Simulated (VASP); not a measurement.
Input of a VASP 6.6.1 run:

File INCAR:

```
SYSTEM = Mo
PREC = Accurate ; ENCUT = 520
EDIFF = 1E-6 ; ISMEAR = 0
SIGMA = 0.15 ; LREAL = .FALSE.
LASPH = .TRUE. ; NELM = 60
ALGO = Fast ; ISIF = 2
LWAVE = .FALSE. ; LCHARG = .FALSE.
GGA = PS ; NBANDS = 13
```

KPOINTS

```
regular mesh
0
G
  22 22 22
  0 0 0
```

File POSCAR:

```
Mo
1.0
   -1.4139000000      1.5710000000      1.5710000000
    1.4139000000     -1.5710000000      1.5710000000
    1.4139000000      1.5710000000     -1.5710000000
Mo
1
Direct
    0.0000000000      0.0000000000      0.0000000000
```

Potentials or basis: VASP PAW PBE potentials, release 64 (Mo_sv).

Run with:

```bash
$ cat potpaw_PBE.64/Mo_sv/POTCAR > POTCAR
$ mpirun -np 1 vasp_std > vasp.out
```

(1) Estimate the pressure.

(2) What does it give for the band gap on the k mesh?

## Answers

(1) 34.1 GPa.

(2) zero (bands 7 and 8 overlap by 6.14 eV).

Caveat: the cell differs from its parent crystal (strain -0.1000 x Voigt [1, 0, 0, 0, 0, 0]); the stress differs along the axes, from 21 to 60 GPa; the PAW data sets were made with another functional, which shifts forces and pressure a little.

Timing: the PBEsol single point behind this took 69 s on one MPI rank of AMD EPYC 9R45 (Zen 5). The host was shared with other jobs, which can slow a run.
